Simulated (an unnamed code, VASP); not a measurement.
CaF2 in VASP and in the unnamed code

INCAR

```
SYSTEM = CaF2
PREC     = Accurate       ! precision mode
ENCUT    = 520            ! plane-wave cutoff, eV
EDIFF    = 1E-6           ! SCF threshold, eV
ISMEAR   = 0              ! smearing method
SIGMA    = 0.05           ! smearing width, eV
LREAL    = .FALSE.        ! projectors in reciprocal space
LASPH    = .TRUE.         ! aspherical terms in the spheres
NELM     = 60             ! most SCF steps
ALGO     = Normal         ! electronic algorithm
ISIF     = 2              ! what is computed and relaxed
LWAVE    = .FALSE.        ! write WAVECAR
LCHARG   = .FALSE.        ! write CHGCAR
GGA      = PE             ! functional
NBANDS   = 19             ! bands
```

KPOINTS

```
Automatic mesh
0
G
  8 8 8
  0 0 0
```

File POSCAR:

```
CaF2
1.0
    0.0000000000      2.5127500000      2.7312500000
    2.5127500000      0.0000000000      2.7312500000
    2.5127500000      2.5127500000      0.0000000000
Ca F
1 2
Direct
    0.0000000000      0.0000000000      0.0000000000
    0.2500000000      0.2500000000      0.2500000000
    0.7500000000      0.7500000000      0.7500000000
```

Input for the unnamed code:

```yaml
crystal:
  lattice:
    - [0.0, 2.51275, 2.73125]
    - [2.51275, 0.0, 2.73125]
    - [2.51275, 2.51275, 0.0]
  atoms:
    - { symbol: Ca, position: [0.0, 0.0, 0.0] }
    - { symbol: F, position: [0.25, 0.25, 0.25] }
    - { symbol: F, position: [0.75, 0.75, 0.75] }
basis:
  ecutwfc: 420
kpoints:
  mp_grid: { grid: [8, 8, 8] }
hamiltonian:
  xc: pbe
scf:
  occupations: { method: gaussian, width: 0.05 }
output:
  forces: true
  stress: true
  eigenvalues: true
  write_density: true
  write_potential: true
  elf: true
  volumetric_format: npy
```

Change from the starting cell: strain -0.080 along x and y, +0.000 along z, atoms carried along.

Alike in both runs: task single point; functional PBE; k mesh 8 × 8 × 8; occupations gaussian, width 0.05 eV; no spin polarisation.

|  | VASP | unnamed code |
| --- | --- | --- |
| version | VASP 6.6.1 | unnamed code |
| potentials or method | VASP PAW PBE potentials, release 64 (Ca_sv, F), cutoff 520 eV | scalar-relativistic, plane waves, PAW |
| valence electrons in the cell | 24 | 24 |

```csv
,VASP,unnamed code,unnamed code less VASP
gap on the k mesh at the Fermi level (eV),7.83,7.85,+0.029
least direct gap on the mesh (eV),8.09,8.12,+0.028
pressure (GPa),23.9,23.0,-0.88
"traceless stress, the component that is largest in VASP (GPa)",-7.71,-7.82,-0.108
```

How long it took:

|  | VASP | unnamed code |
| --- | --- | --- |
| wall time | not given | 1.2 s |
| run on | 1 core | 1 thread |
| processor | Intel Xeon Platinum 8375C (Ice Lake) | Intel Xeon 6975P-C (Granite Rapids) |
| launch command | `mpirun -np 1 vasp_std > vasp.out` | `dft run input.yaml --threads 1 --pin off --max-ram 2560MiB --backend cpu --events-out ev --progress --plain --runs-dir out` |

Each run was timed once on a host shared with other jobs, which can slow it. A time includes anything else that the run computed. The unnamed code was a development build.
